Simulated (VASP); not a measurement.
A run of VASP 6.6.1:

The input INCAR:

```
SYSTEM = HfN
PREC = Accurate
ENCUT = 600
EDIFF = 1E-6
ISMEAR = 0
SIGMA = 0.1
LREAL = .False.
LASPH = .True.
NELM = 120
ALGO = Normal
ISIF = 2
LWAVE = .False.
LCHARG = .True.
GGA = CA
LELF = .True.
LVHAR = .True.
NBANDS = 14
GGA_COMPAT = .False.
```

KPOINTS

```
regular mesh
0
Gamma
  16 16 16
  0 0 0
```

The input POSCAR:

```
HfN
1.0
    0.0000000000      2.2341142262      2.2341142262
    2.2341142262      0.0000000000      2.2341142262
    2.2341142262      2.2341142262      0.0000000000
Hf N
1 1
Direct
    0.0000000000      0.0000000000      0.0000000000
    0.5000000000      0.5000000000      0.5000000000
```

Potentials or basis: VASP PAW LDA potentials, release 64 (Hf_pv, N).

Run with:

```bash
$ cat potpaw_LDA.64/Hf_pv/POTCAR potpaw_LDA.64/N/POTCAR > POTCAR
$ mpirun -np 1 vasp_std > vasp.out
```

Hardware: 1 thread of Intel Xeon 8481C (shared host).

**Question.** How long does it take, and how much memory?

**Answer.** Run time: 56 s on 1 thread of Intel Xeon 8481C (shared host), peak memory 0.19 GiB. Counts: scf iterations 12, k points 145.
